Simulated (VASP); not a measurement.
Sn, 1 atom in the cell. It takes space group Im-3m (No. 229, cubic). Conventional cell: a = 2.981 Å, b = 2.981 Å, c = 2.981 Å, α = 90.00°, β = 90.00°, γ = 90.00°. Sn (site symmetry m-3m) has 14 Sn at 2.58 to 2.98 Å within 3.4 Å. This isn't the form of Sn at room conditions, which is tetragonal (white tin).

| Quantity | Value |
| --- | --- |
| Program | VASP 6.6.1 |
| Task | relaxation of cell and atoms |
| Functional | LDA |
| Potentials or basis | VASP PAW LDA potentials, release 64 (Sn_d) |
| Cutoff | 500 eV |
| k mesh | 20 × 20 × 20 |
| Occupations | gaussian, width 0.1 eV |
| Spin | no spin polarisation |
| Target pressure | 190 GPa |
| Dipole correction | no |
| Further INCAR settings | ALGO = Normal; EDIFF = 1e-07; IBRION = 2; EDIFFG = -0.002; NSW = 100; ISIF = 3 |

Potentials or basis: VASP PAW LDA potentials, release 64 (Sn_d).

Command:

```bash
$ cat potpaw_LDA.64/Sn_d/POTCAR > POTCAR
$ mpirun -np 1 vasp_std > vasp.out
```

Hardware: 1 thread of Intel Xeon 8481C, on a shared host.

Question: Estimate the wall time of this run.

Answer: Run time: 77 s on 1 thread of Intel Xeon 8481C (shared host), peak memory 0.16 GiB. Counts: scf iterations 31, k points 256, ion steps 4.
